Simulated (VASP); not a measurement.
Wanted: the native input for a VASP 6.6.1 run.

- Task: single point
- Functional: PBE
- Potentials or basis: VASP PAW PBE potentials, release 64 (Cd, S)
- Cutoff: 500 eV
- k mesh: 3 × 3 × 2
- Occupations: gaussian, width 0.01 eV
- Spin: no spin polarisation
- Dipole correction: no
- Further INCAR settings: ALGO = Normal; EDIFF = 1e-06; NBANDS = 26

The structure of CdS lies in POSCAR:

```
CdS
1.0
    4.4085295975      0.0000000000      0.0000000000
   -2.2042647988      3.8178986248      0.0000000000
    0.0000000000      0.0000000000      5.7481181164
Cd S
2 2
Direct
    0.3333333333      0.6666666667      0.2500000000
    0.6666666667      0.3333333333      0.7500000000
    0.6666666667      0.3333333333      0.2500000000
    0.3333333333      0.6666666667      0.7500000000
```

These files were run (other wordings do the same):

INCAR

```
SYSTEM = CdS
  ALGO = Normal
  EDIFF = 1E-6
  ENCUT = 500
  GGA = PE
  GGA_COMPAT = .FALSE.
  ISIF = 2
  ISMEAR = 0
  LASPH = .TRUE.
  LCHARG = .FALSE.
  LREAL = .FALSE.
  LWAVE = .FALSE.
  NBANDS = 26
  NELM = 120
  PREC = Accurate
  SIGMA = 0.01
```

KPOINTS

```
k-points
0
G
  3 3 2
  0 0 0
```

Potentials or basis: VASP PAW PBE potentials, release 64 (Cd, S).

The run is started by

```sh
$ cat potpaw_PBE.64/Cd/POTCAR potpaw_PBE.64/S/POTCAR > POTCAR
$ mpirun -np 1 vasp_std > vasp.out
```

It gave:

| Quantity | Value |
| --- | --- |
| Pressure | 2.1 GPa |
| Band gap on the k mesh | 0.97 eV (least direct gap 1.23 eV) |

Caveat: the k points lie up to 0.55 Å⁻¹ apart; an odd mesh through Γ misses points on the zone boundary, where band edges can lie.

Wall time 15 s on 1 thread of AMD EPYC 7R43 64-Core Processor (Zen 3), on a shared host, peak memory 0.16 GiB.
